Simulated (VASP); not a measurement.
A run of VASP 6.6.1 is set up as follows.

The input POSCAR:

```
ZrC
1.0
    0.0000000000      2.3650000000      2.3650000000
    2.3650000000      0.0000000000      2.3650000000
    2.3650000000      2.3650000000      0.0000000000
Zr C
1 1
Direct
    0.5000000000      0.5000000000      0.5000000000
    0.0000000000      0.0000000000      0.0000000000
```

The input INCAR.step1:

```
SYSTEM = ZrC
ALGO     = Normal         ! electronic algorithm
EDIFF    = 1E-4           ! SCF threshold, eV
ENCUT    = 600            ! plane-wave cutoff, eV
GGA      = PE             ! functional
ISMEAR   = -4             ! smearing method
LASPH    = .TRUE.         ! aspherical terms in the spheres
LCHARG   = .FALSE.        ! write CHGCAR
LREAL    = .FALSE.        ! projectors in reciprocal space
LWAVE    = .TRUE.         ! write WAVECAR
NELM     = 80             ! most SCF steps
PREC     = Accurate       ! precision mode
SIGMA    = 0.1            ! smearing width, eV
```

INCAR.step2

```
SYSTEM = ZrC
ALGO     = Normal         ! electronic algorithm
EDIFF    = 1E-6           ! SCF threshold, eV
EDIFFG   = -0.002         ! ionic threshold
ENCUT    = 600            ! plane-wave cutoff, eV
IBRION   = 2              ! ionic algorithm
ISIF     = 3              ! what is computed and relaxed
ISMEAR   = -4             ! smearing method
ISTART   = 1            
LASPH    = .TRUE.         ! aspherical terms in the spheres
LCHARG   = .FALSE.        ! write CHGCAR
LMIXTAU  = .TRUE.       
LREAL    = .FALSE.        ! projectors in reciprocal space
LWAVE    = .FALSE.        ! write WAVECAR
METAGGA  = R2SCAN         ! meta-GGA
NELM     = 80             ! most SCF steps
NSW      = 100            ! ionic steps
PREC     = Accurate       ! precision mode
SIGMA    = 0.1            ! smearing width, eV
```

File KPOINTS:

```
k-points
0
G
  14 14 14
  0 0 0
```

Potentials or basis: VASP PAW PBE potentials, release 64 (Zr_sv, C).

Command:

```sh
$ cat potpaw_PBE.64/Zr_sv/POTCAR potpaw_PBE.64/C/POTCAR > POTCAR
$ cp INCAR.step1 INCAR
$ mpirun -np 1 vasp_std > vasp.out
$ cp INCAR.step2 INCAR
$ mpirun -np 1 vasp_std > vasp.out
```

Task: Estimate the relaxed cell.

Result: a = 3.332 Å, b = 3.332 Å, c = 3.332 Å, α = 60.00°, β = 60.00°, γ = 60.00°.

Task: Estimate the space group after relaxing (to 0.1 Å).

Result: Fm-3m (No. 225).

Task: Estimate the relaxed volume.

Result: 13.08 Å³/atom.

Final structure:
```cif
data_structure
_symmetry_space_group_name_H-M 'P 1'
_symmetry_Int_Tables_number 1
_cell_length_a 3.3321
_cell_length_b 3.3321
_cell_length_c 3.3321
_cell_angle_alpha 60.000
_cell_angle_beta 60.000
_cell_angle_gamma 60.000
_cell_volume 26.16
loop_
_atom_site_label
_atom_site_type_symbol
_atom_site_fract_x
_atom_site_fract_y
_atom_site_fract_z
_atom_site_occupancy
Zr1 Zr 0.50000 0.50000 0.50000 1
C1 C 0.00000 0.00000 0.00000 1
```

Caveat: the PAW data sets were made with another functional, which shifts forces and pressure a little; tetrahedron occupations give inexact forces and stress in metals.

The r2SCAN cell relaxation behind this (2 atoms in its input) needed 4.3 min of wall time on one MPI rank of AMD EPYC 9R45 (Zen 5). The host was shared, so the time is rough.
